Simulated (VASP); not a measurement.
Here is a VASP 6.6.1 calculation.

The input INCAR:

```
PREC = Accurate
ENCUT = 600
EDIFF = 1E-6
ISMEAR = 0
SIGMA = 0.02
LREAL = F
LASPH = T
NELM = 120
ALGO = Normal
ISIF = 2
LWAVE = F
LCHARG = F
GGA = CA
NBANDS = 16
GGA_COMPAT = F
```

KPOINTS

```
Automatic mesh
0
Gamma
  6 4 6
```

Contents of POSCAR:

```
MgS
1.0
    3.9461492336      0.0000000000      0.0000000000
    0.0000000000      5.5806977654      0.0000000000
    0.0000000000      0.0000000000      3.9645855195
Mg S
2 2
Direct
    0.0000000000      0.0004685288      0.0000000000
    0.5000000000      0.5004685288      0.5000000000
    0.0000000000      0.2495314712      0.5000000000
    0.5000000000      0.7495314712      0.0000000000
```

Potentials or basis: VASP PAW LDA potentials, release 64 (Mg, S).

The run is started by

```bash
$ cat potpaw_LDA.64/Mg/POTCAR potpaw_LDA.64/S/POTCAR > POTCAR
$ mpirun -np 1 vasp_std > vasp.out
```

**Question.** Predict the band gap on the k mesh.

**Answer.** 3.38 eV.

**Question.** Predict the pressure.

**Answer.** -0.2 GPa.

Stress tensor (GPa, compression positive):
```
-0.06  0.00  0.00
 0.00 -0.16  0.00
 0.00  0.00 -0.32
```

A k mesh can miss the band edges.

Cost: the LDA single point behind this (4 atoms in its input) needed 36 s of wall time on one MPI rank of Intel Xeon 8481C. The host was shared with other jobs.
